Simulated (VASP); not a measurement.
# V3Si2: single point with PBE

Crystal: V3Si2.

```xyz
5
Lattice="3.7620 0.0000 0.0000 -1.8810 3.2580 0.0000 0.0000 0.0000 6.0786" Properties=species:S:1:pos:R:3 pbc="T T T"
V     0.0000    0.0000    0.0000
V     0.0000    2.1720    3.8015
V     1.8810    1.0860    2.2771
Si    0.0000    2.1720    1.2332
Si    1.8810    1.0860    4.8454
```

```json
{
  "Program": "VASP 6.6.1",
  "Task": "single point",
  "Functional": "PBE",
  "Potentials or basis": "VASP PAW PBE potentials, release 64 (V_sv, Si)",
  "Cutoff": "520 eV",
  "k mesh": "6 × 6 × 4",
  "Occupations": "gaussian, width 0.1 eV",
  "Spin": "no spin polarisation",
  "Dipole correction": "no",
  "Further INCAR settings": "ALGO = Fast; EDIFF = 1e-06; NBANDS = 32"
}
```

The pressure is 0.2 GPa. The largest force is 0.008 eV/Å and the band gap on the k mesh is zero (an odd number of electrons rules out a gap without spin polarisation).

Forces on the atoms (eV/Å):
```
V    0.000  0.000  0.000
V    0.000  0.000  0.001
V    0.000  0.000 -0.001
Si   0.000  0.000 -0.008
Si   0.000  0.000  0.008
```

Stress tensor (GPa, compression positive):
```
0.12 0.00 0.00
0.00 0.12 0.00
0.00 0.00 0.28
```

Levels at points of the mesh, in eV from the Fermi level:
| k point | band 20 | band 21 | band 22 | band 23 | band 24 | band 25 | band 26 | band 27 | band 28 | band 29 |
| --- | --- | --- | --- | --- | --- | --- | --- | --- | --- | --- |
| (0.00, 0.00, 0.00) | -1.61 | -1.61 | -1.56 | 0.29 | 0.29 | 0.37 | 1.04 | 1.04 | 1.17 | 1.17 |
| (0.50, 0.00, 0.00) | -2.06 | -1.56 | -0.80 | -0.41 | 0.20 | 0.55 | 0.57 | 0.68 | 0.87 | 1.12 |
| (0.00, 0.00, 0.50) | -1.03 | -0.87 | -0.87 | -0.39 | -0.39 | -0.11 | -0.04 | -0.04 | 1.39 | 2.14 |
| (0.50, 0.00, 0.50) | -2.03 | -1.24 | -0.80 | -0.57 | 0.36 | 0.52 | 0.55 | 0.64 | 0.84 | 1.34 |

Wall time 2.4 min on 1 thread of Intel Xeon 8259CL, with other jobs on the host, peak memory 0.2 GiB.
